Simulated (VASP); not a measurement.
# BN (P6_3/mmc) in VASP: further runs

Runs on BN. Level: PBE. Tasks: single point.

Everything below comes from runs of VASP 6.6.1. Logs are shortened: lines on timing, memory, paths and dates and some standing lists are left out, and cuts for length are marked.

## (1) The cell of the first run

Symmetry: P6_3/mmc, No. 194, hexagonal system. Conventional cell: a = 2.531 Å, b = 2.531 Å, c = 6.723 Å, α = 90.00°, β = 90.00°, γ = 120.00°. B (site symmetry -6m2) has 3 N at 1.46 Å within 1.9 Å. Within 1.9 Å of N (site symmetry -6m2) lie 3 B at 1.46 Å.

## (2) Single point, PBE

INCAR reads:

```
SYSTEM = BN
PREC     = Accurate       ! precision mode
ENCUT    = 600            ! plane-wave cutoff, eV
EDIFF    = 1E-6           ! SCF threshold, eV
ISMEAR   = 0              ! smearing method
SIGMA    = 0.01           ! smearing width, eV
LREAL    = .False.        ! projectors in reciprocal space
LASPH    = .True.         ! aspherical terms in the spheres
NELM     = 120            ! most SCF steps
ALGO     = Normal         ! electronic algorithm
ISIF     = 2              ! what is computed and relaxed
LWAVE    = .False.        ! write WAVECAR
LCHARG   = .False.        ! write CHGCAR
GGA      = PE             ! functional
NBANDS   = 16             ! bands
GGA_COMPAT= .False.
```

KPOINTS reads:

```
regular mesh
0
Gamma
  12 12 4
  0 0 0
```

POSCAR reads:

```
BN
1.0
    2.5311153490      0.0000000000      0.0000000000
   -1.2655576745      2.1920101873      0.0000000000
    0.0000000000      0.0000000000      6.7230218559
B N
2 2
Direct
    0.3333333333      0.6666666667      0.2500000000
    0.6666666667      0.3333333333      0.7500000000
    0.3333333333      0.6666666667      0.7500000000
    0.6666666667      0.3333333333      0.2500000000
```

Potentials or basis: VASP PAW PBE potentials, release 64 (B, N).

Launch:

```sh
$ cat potpaw_PBE.64/B/POTCAR potpaw_PBE.64/N/POTCAR > POTCAR
$ mpirun -np 1 vasp_std > vasp.out
```

OUTCAR:

```text
SYSTEM = BN
   PREC = Accurate
   ENCUT = 600
   EDIFF = 1E-6
   ISMEAR = 0
   LREAL = .False.
   LASPH = .True.
   NELM = 120
   ISIF = 2
   GGA = PE

 ion  position               nearest neighbor table
   1  0.333  0.667  0.250-   4 1.46   4 1.46   4 1.46
   2  0.667  0.333  0.750-   3 1.46   3 1.46   3 1.46
   3  0.333  0.667  0.750-   2 1.46   2 1.46   2 1.46
   4  0.667  0.333  0.250-   1 1.46   1 1.46   1 1.46

  LATTYP: Found a hexagonal cell.
 ALAT       =     2.5311153490
 C/A-ratio  =     2.6561499295

  Lattice vectors:

 A1 = (   2.5311153490,   0.0000000000,   0.0000000000)
 A2 = (  -1.2655576745,   2.1920101873,   0.0000000000)
 A3 = (   0.0000000000,   0.0000000000,   6.7230218559)

Analysis of symmetry for initial positions (statically):
=====================================================================
 Subroutine PRICEL returns:
 Original cell was already a primitive cell.

 Routine SETGRP: Setting up the symmetry group for a
 hexagonal supercell.

 Subroutine GETGRP returns: Found 24 space group operations
 (whereof 12 operations were pure point group operations)
 out of a pool of 24 trial point group operations.

The static configuration has the point symmetry D_3d.
 The point group associated with its full space group is D_6h.

Analysis of symmetry for dynamics (positions and initial velocities):
=====================================================================
 Subroutine PRICEL returns:
 Original cell was already a primitive cell.

 Routine SETGRP: Setting up the symmetry group for a
 hexagonal supercell.

 Subroutine GETGRP returns: Found 24 space group operations
 (whereof 12 operations were pure point group operations)
 out of a pool of 24 trial point group operations.

The dynamic configuration has the point symmetry D_3d.
 The point group associated with its full space group is D_6h.

 Subroutine INISYM returns: Found 24 space group operations
 (whereof 12 operations are pure point group operations),
 and found     1 'primitive' translations

----------------------------------------------------------------------------------------

                                     Primitive cell

  volume of cell :      37.3009

  direct lattice vectors                    reciprocal lattice vectors
     2.531115349  0.000000000  0.000000000     0.395082745  0.228101130  0.000000000
    -1.265557674  2.192010187  0.000000000     0.000000000  0.456202259  0.000000000
     0.000000000  0.000000000  6.723021856     0.000000000  0.000000000  0.148742637

  length of vectors
     2.531115349  2.531115345  6.723021856     0.456202259  0.456202259  0.148742637

  position of ions in fractional coordinates (direct lattice)
     0.333333333  0.666666667  0.250000000
     0.666666667  0.333333333  0.750000000
     0.333333333  0.666666667  0.750000000
     0.666666667  0.333333333  0.250000000

  ion indices of the primitive-cell ions
   primitive index   ion index
                 1           1
                 2           2
                 3           3
                 4           4

----------------------------------------------------------------------------------------

 KPOINTS: regular mesh

Automatic generation of k-mesh.
 Grid dimensions read from file:
 generate k-points for:   12   12    4

 Generating k-lattice:

  Cartesian coordinates                     Fractional coordinates (reciprocal lattice)
     0.032923562  0.019008427  0.000000000     0.083333333 -0.000000000  0.000000000
     0.000000000  0.038016855  0.000000000     0.000000000  0.083333333  0.000000000
     0.000000000  0.000000000  0.037185659     0.000000000  0.000000000  0.250000000

  Length of vectors
     0.038016855  0.038016855  0.037185659

  Shift w.r.t. Gamma in fractional coordinates (k-lattice)
     0.000000000  0.000000000  0.000000000

 Subroutine IBZKPT returns following result:
 ===========================================

 Found     57 irreducible k-points:

 Following reciprocal coordinates:
            Coordinates               Weight
  0.000000  0.000000  0.000000      1.000000
  0.083333  0.000000  0.000000      6.000000
  0.166667  0.000000  0.000000      6.000000
  0.250000  0.000000  0.000000      6.000000
  0.333333 -0.000000  0.000000      6.000000
  0.416667  0.000000  0.000000      6.000000
[... 16 lines left out ...]
  0.250000  0.000000  0.250000     12.000000
  0.333333 -0.000000  0.250000     12.000000
 [... further k-points ...]
   k-points           NKPTS =     57   k-points in BZ     NKDIM =     57   number of bands    NBANDS=     16
   number of dos      NEDOS =    301   number of ions     NIONS =      4
   total plane-waves  NPLWV =  21600
   dimension x,y,z NGX =    20 NGY =   20 NGZ =   54
   dimension x,y,z NGXF=    40 NGYF=   40 NGZF=  108
   ions per type =               2   2
   NGX,Y,Z   is equivalent  to a cutoff of  13.14, 13.14, 13.35 a.u.
   NGXF,Y,Z  is equivalent  to a cutoff of  26.27, 26.27, 26.71 a.u.
 SYSTEM =  BN
   PREC   = accura    normal or accurate (medium, high low for compatibility)
   ISTART =      0    job   : 0-new  1-cont  2-samecut
   ICHARG =      2    charge: 1-file 2-atom 10-const
   ISPIN  =      1    spin polarized calculation?
   LNONCOLLINEAR =      F non collinear calculations
   LSORBIT =      F    spin-orbit coupling
   LASPH  =      T    aspherical Exc in radial PAW
   ENCUT  =  600.0 eV  44.10 Ry    6.64 a.u.   5.06  5.06 13.43*2*pi/ulx,y,z
   NELM   =    120;   NELMIN=  2; NELMDL= -5     # of ELM steps
   EDIFF  = 0.1E-05   stopping-criterion for ELM
   LREAL  =      F    real-space projection
   EDIFFG = 0.1E-04   stopping-criterion for IOM
   NSW    =      0    number of steps for IOM
   IBRION =     -1    ionic relax: 0-MD 1-quasi-New 2-CG
   NFREE  =      0    steps in history (QN), initial steepest desc. (CG)
   ISIF   =      2    stress and relaxation
   ISYM   =      2    0-nonsym 1-usesym 2-fastsym
   POTIM  = 0.5000    time-step for ionic-motion
   TEBEG  =    0.0;   TEEND  =   0.0 temperature during run
   PSTRESS=    0.0 pullay stress
   NELECT =      16.0000    total number of electrons
   NUPDOWN=      -1.0000    fix difference up-down
   EMIN   =  10.00;   EMAX   =-10.00  energy-range for DOS
   EFERMI =   0.00;   METHOD = LEGACY
   ISMEAR =     0;   SIGMA  =   0.01  broadening in eV -4-tet -1-fermi 0-gaus
   EFERMI_NEDOS =   21; number of points for ismear=-14 and -15
   IALGO  =     38    algorithm
   IMIX   =      4    mixing-type and parameters
     AMIX     =   0.40;   BMIX     =  1.00
     AMIX_MAG =   1.60;   BMIX_MAG =  1.00
  volume/ion in A,a.u.               =       9.33        62.93
  Fermi-wavevector in a.u.,A,eV,Ry     =   1.234644  2.333139 20.739990  1.524346
  Thomas-Fermi vector in A             =   2.369326
   LORBIT       =      0    0 simple, 1 ext, 2 COOP (PROOUT), +10 PAW based schemes
   GGA     = PE    functional components
   LHFCALC =     F    Hartree Fock is set to
   AEXX    =    0.0000 exact exchange contribution
   IVDW    =     0    specifies the selected vdW correction
   LEPSILON=     F    determine dielectric tensor
   LRPA    =     F    only Hartree local field effects (RPA)
 non-spin polarized calculation
 Gauss-broadening in eV      SIGMA  =   0.01
  energy-cutoff  :      600.00
  volume of cell :       37.30
 maximum number of plane-waves:      1263
   NGX = 11   NGY = 11   NGZ = 27

 number of electron      16.0000001 magnetization

 Free energy of the ion-electron system (eV)
  ---------------------------------------------------
  ext. energy  EPLUGINS =         0.00000000
  ---------------------------------------------------
  free energy    TOTEN  =       -35.15802347 eV

  energy without entropy =      -35.15802347  energy(sigma->0) =      -35.15802347

 E-fermi :   2.1041     XC(G=0):  -9.9229

 val. band max:        2.0381995443   @ k =   0.3333   0.3333   0.5000
 cond. band min:       6.2782336139   @ k =   0.5000   0.0000   0.0000
 fundamental gap:      4.2400340696
 Fermi energy:         2.1040737205

 k-point     1 :       0.0000    0.0000    0.0000
  band No.  band energies     occupation
      1     -15.5583      2.00000
      2     -15.2878      2.00000
      3      -3.9655      2.00000
      4      -1.9432      2.00000
      5       0.6715      2.00000
      6       0.6715      2.00000
[... 8 lines left out ...]
     15      13.6712      0.00000
     16      14.6769      0.00000

 k-point     2 :       0.0833    0.0000    0.0000
  band No.  band energies     occupation
      1     -15.4257      2.00000
      2     -15.1595      2.00000
      3      -3.7839      2.00000
      4      -1.7802      2.00000
      5       0.1207      2.00000
      6       0.1505      2.00000
[... 8 lines left out ...]
     15      14.1950      0.00000
     16      14.2105      0.00000

 k-point     3 :       0.1667    0.0000    0.0000
  band No.  band energies     occupation
      1     -15.0352      2.00000
      2     -14.7819      2.00000
      3      -3.2456      2.00000
      4      -1.3013      2.00000
      5      -1.2726      2.00000
      6      -1.2366      2.00000
[... 8 lines left out ...]
     15      15.4588      0.00000
     16      15.5660      0.00000

 k-point     4 :       0.2500    0.0000    0.0000
  band No.  band energies     occupation
      1     -14.4136      2.00000
      2     -14.1834      2.00000
      3      -3.0363      2.00000
      4      -2.9806      2.00000
      5      -2.3757      2.00000
      6      -0.9050      2.00000
[... 8 lines left out ...]
     15      17.0638      0.00000
     16      17.6596      0.00000

 k-point     5 :       0.3333   -0.0000    0.0000
  band No.  band energies     occupation
      1     -13.6281      2.00000
      2     -13.4348      2.00000
      3      -4.7861      2.00000
      4      -4.7115      2.00000
      5      -1.5157      2.00000
      6      -1.4581      2.00000
[... 8 lines left out ...]
     15      17.3858      0.00000
     16      20.1622      0.00000

 k-point     6 :       0.4167    0.0000    0.0000
  band No.  band energies     occupation
      1     -12.8480      2.00000
      2     -12.7163      2.00000
      3      -6.1727      2.00000
      4      -6.0960      2.00000
      5      -1.9164      2.00000
      6      -1.8562      2.00000
[... 8 lines left out ...]
     15      17.0041      0.00000
     16      20.6970      0.00000
[... 267 lines left out ...]
 k-point    21 :       0.0833    0.0000    0.2500
  band No.  band energies     occupation
      1     -15.3886      2.00000
      2     -15.2005      2.00000
      3      -3.5394      2.00000
      4      -2.1424      2.00000
      5       0.1266      2.00000
      6       0.1491      2.00000
[... 8 lines left out ...]
     15      14.2126      0.00000
     16      14.2361      0.00000

 k-point    22 :       0.1667    0.0000    0.2500
  band No.  band energies     occupation
      1     -14.9998      2.00000
      2     -14.8208      2.00000
      3      -3.0103      2.00000
      4      -1.6740      2.00000
      5      -1.2604      2.00000
      6      -1.2141      2.00000
[... 8 lines left out ...]
     15      15.4739      0.00000
     16      15.5496      0.00000

 k-point    23 :       0.2500    0.0000    0.2500
  band No.  band energies     occupation
      1     -14.3813      2.00000
      2     -14.2185      2.00000
      3      -3.0398      2.00000
      4      -2.9949      2.00000
      5      -2.1336      2.00000
      6      -0.8972      2.00000
[... 8 lines left out ...]
     15      17.6737      0.00000
     16      17.7485      0.00000

 k-point    24 :       0.3333   -0.0000    0.2500
  band No.  band energies     occupation
      1     -13.6007      2.00000
      2     -13.4641      2.00000
      3      -4.7783      2.00000
      4      -4.7252      2.00000
      5      -1.5074      2.00000
      6      -1.4665      2.00000
[... 8 lines left out ...]
     15      18.4366      0.00000
     16      20.1175      0.00000

 [... further k-points ...]

------------------------ aborting loop because EDIFF is reached ----------------------------------------

  FORCE on cell =-STRESS in cart. coord.  units (eV):
  Direction    XX          YY          ZZ          XY          YZ          ZX
  --------------------------------------------------------------------------------------
  -------------------------------------------------------------------------------------
  Total       -1.7738370     -1.7738370      0.5219158      0.0000000     -0.0000000      0.0000000
  in kB      -76.1912781    -76.1912778     22.4177500      0.0000000     -0.0000000      0.0000000
  external PRESSURE =     -43.3216019 kB  Pullay stress =       0.0000000 kB

 VOLUME and BASIS-vectors are now :
 -----------------------------------------------------------------------------
  energy-cutoff  :      600.00
  volume of cell :       37.30
      direct lattice vectors                 reciprocal lattice vectors
     2.531115349  0.000000000  0.000000000     0.395082745  0.228101130  0.000000000
    -1.265557674  2.192010187  0.000000000     0.000000000  0.456202259  0.000000000
     0.000000000  0.000000000  6.723021856     0.000000000  0.000000000  0.148742637

 POSITION                                       TOTAL-FORCE (eV/Angst)
 -----------------------------------------------------------------------------------
     -0.00000      1.46134      1.68076         0.000000      0.000000      0.000000
      1.26556      0.73067      5.04227        -0.000000      0.000000      0.000000
     -0.00000      1.46134      5.04227         0.000000      0.000000     -0.000000
      1.26556      0.73067      1.68076        -0.000000      0.000000      0.000000
 -----------------------------------------------------------------------------------
    total drift:                               -0.000000      0.000000      0.000000

  FREE ENERGIE OF THE ION-ELECTRON SYSTEM (eV)
  ---------------------------------------------------
  free  energy   TOTEN  =       -35.1580234747 eV

  energy  without entropy=      -35.1580234747  energy(sigma->0) =      -35.15802347
```

It took 46 s on 1 thread of Intel Xeon (Emerald Rapids), shared host; peak memory 0.17 GiB.

What came out:

```yaml
Free_energy: -35.1580 eV
Pressure: -4.3 GPa
Band_gap_on_the_k_mesh: 4.24 eV (least direct gap 4.56 eV)
```

Levels at points of the mesh, in eV from the valence-band top:
```tsv
k point	band 4	band 5	band 6	band 7	band 8	band 9	band 10	band 11	band 12	band 13
(0.00, 0.00, 0.00)	-3.98	-1.37	-1.37	-1.33	-1.33	5.18	10.06	11.28	11.28	11.40
(0.50, 0.00, 0.00)	-8.71	-4.09	-4.03	-1.38	-0.42	4.24	5.52	9.23	9.62	12.55
(0.00, 0.00, 0.50)	-5.11	-1.35	-1.35	-1.35	-1.35	7.44	7.44	11.34	11.34	11.34
(0.50, 0.00, 0.50)	-8.75	-4.06	-4.06	-0.88	-0.88	4.68	4.68	9.58	9.58	13.36
```

Caveat: the stress differs along the axes, from -8 to 2 GPa; this functional lacks dispersion, which binds layers or chains, so the pressure and a relaxed spacing across them are unreliable. A k mesh can miss the band edges.

(Part 1 of 2 ends here.)
